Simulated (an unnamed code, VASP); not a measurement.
One calculation of MnAl3, two programs

```xyz
4
Lattice="0.0000 3.0078 3.0078 3.0078 0.0000 3.0078 3.0078 3.0078 0.0000" Properties=species:S:1:pos:R:3 pbc="T T T"
Al    1.5039    1.5039    1.5039
Al    4.5117    4.5117    4.5117
Al    3.0078    3.0078    3.0078
Mn    0.0000    0.0000    0.0000
```

Alike in both runs: task single point; functional PBEsol; k mesh 12 × 12 × 12; occupations gaussian, width 0.1 eV; no spin polarisation.

|  | VASP | unnamed code |
| --- | --- | --- |
| version | VASP 6.6.1 | unnamed code |
| potentials or method | VASP PAW PBE potentials, release 64 (Al, Mn_pv) | scalar-relativistic, plane waves, PAW |
| plane-wave cutoff (eV) | 520 | 420 |
| valence electrons in the cell | 22 | 24 |

```tsv
	VASP	unnamed code	unnamed code less VASP
gap on the k mesh at the Fermi level (eV)	none	none	-
pressure (GPa)	-1.7	-1.7	-0.07
```

VASP's potentials were made for PBE, not for PBEsol. A gap of «none» marks a metal or a gap that the smearing closes. With one functional, cell and mesh, what is left measures potentials, basis and numerics. VASP's potentials hold 22 valence electrons a cell and the unnamed code's 24, so a difference there can come from the potentials and not from the codes.

Time and hardware:

- unnamed code: 4.8 s of wall time on 1 thread of an Arm Neoverse V1, started by `dft run input.yaml --threads 1 --pin off --max-ram 2560MiB --backend cpu --events-out ev --progress --plain --runs-dir out`.

Each run was timed once on a shared host, so it is rough. A time includes anything else that the run computed. The unnamed code was a development build. These times show the scale of the cost.
